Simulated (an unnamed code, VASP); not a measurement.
# One calculation of KMgF3, two programs

Contents of POSCAR:

```
KMgF3
1.0
    3.9859000000      0.0000000000      0.0000000000
    0.0000000000      3.9859000000      0.0000000000
    0.0000000000      0.0000000000      3.9859000000
K Mg F
1 1 3
Direct
    0.5000000000      0.5000000000      0.5000000000
    0.0000000000      0.0000000000      0.0000000000
    0.5000000000      0.0000000000      0.0000000000
    0.0000000000      0.5000000000      0.0000000000
    0.0000000000      0.0000000000      0.5000000000
```

The input INCAR.step1:

```
SYSTEM = KMgF3
PREC = Accurate
ENCUT = 600
ISMEAR = 0
SIGMA = 0.01
LREAL = .FALSE.
LASPH = .TRUE.
NELM = 60
GGA = PE
ALGO = Normal
EDIFF = 1E-4
LWAVE = .TRUE.
LCHARG = .FALSE.
```

Contents of INCAR.step2:

```
SYSTEM = KMgF3
PREC = Accurate
ENCUT = 600
EDIFF = 1E-7
ISMEAR = 0
SIGMA = 0.01
LREAL = .FALSE.
LASPH = .TRUE.
NELM = 60
ALGO = Normal
ISIF = 3
LWAVE = .FALSE.
LCHARG = .FALSE.
METAGGA = R2SCAN
LMIXTAU = .TRUE.
IBRION = 2
NSW = 80
EDIFFG = -0.01
ISTART = 1
```

KPOINTS

```
Automatic mesh
0
G
  6 6 6
  0 0 0
```

Input for the unnamed code:

```yaml
crystal:
  lattice:
    - [3.9859, 0.0, 0.0]
    - [0.0, 3.9859, 0.0]
    - [0.0, 0.0, 3.9859]
  atoms:
    - { symbol: K, position: [0.5, 0.5, 0.5] }
    - { symbol: Mg, position: [0.0, 0.0, 0.0] }
    - { symbol: F, position: [0.5, 0.0, 0.0] }
    - { symbol: F, position: [0.0, 0.5, 0.0] }
    - { symbol: F, position: [0.0, 0.0, 0.5] }
basis:
  ecutwfc: 510.0
kpoints:
  mp_grid:
    grid: [6, 6, 6]
hamiltonian:
  xc: r2scan
  dispersion: none
  pseudopotentials:
    kind: paw
    paw:
      folder: soft_1
scf:
  occupations:
    method: fixed
relax:
  f_tol: 0.01
  cell: {}
```

Alike in both runs: task relaxation of cell and atoms; functional r2SCAN; k mesh 6 × 6 × 6; no spin polarisation.

|  | VASP | unnamed code |
| --- | --- | --- |
| version | VASP 6.6.1 | unnamed code |
| potentials or method | VASP PAW PBE potentials, release 64 (K_sv, Mg, F), cutoff 600 eV | plane waves, PAW |
| occupations | gaussian, width 0.01 eV | fixed |
| valence electrons in the cell | 32 | 40 |

The unnamed code gave:

* relaxed volume (Å³/atom): 12.64
* relaxed length of the cell vector where the two differ most in proportion (Å): 3.984

Q: What did VASP give for the same quantities?

A: Relaxed volume (Å³/atom): 12.52; relaxed length of the cell vector where the two differ most in proportion (Å): 3.970.

VASP's potentials were made for PBE, not for r2SCAN. VASP's potentials hold 32 valence electrons a cell and the unnamed code's 40, so a difference there can come from the potentials and not from the codes.
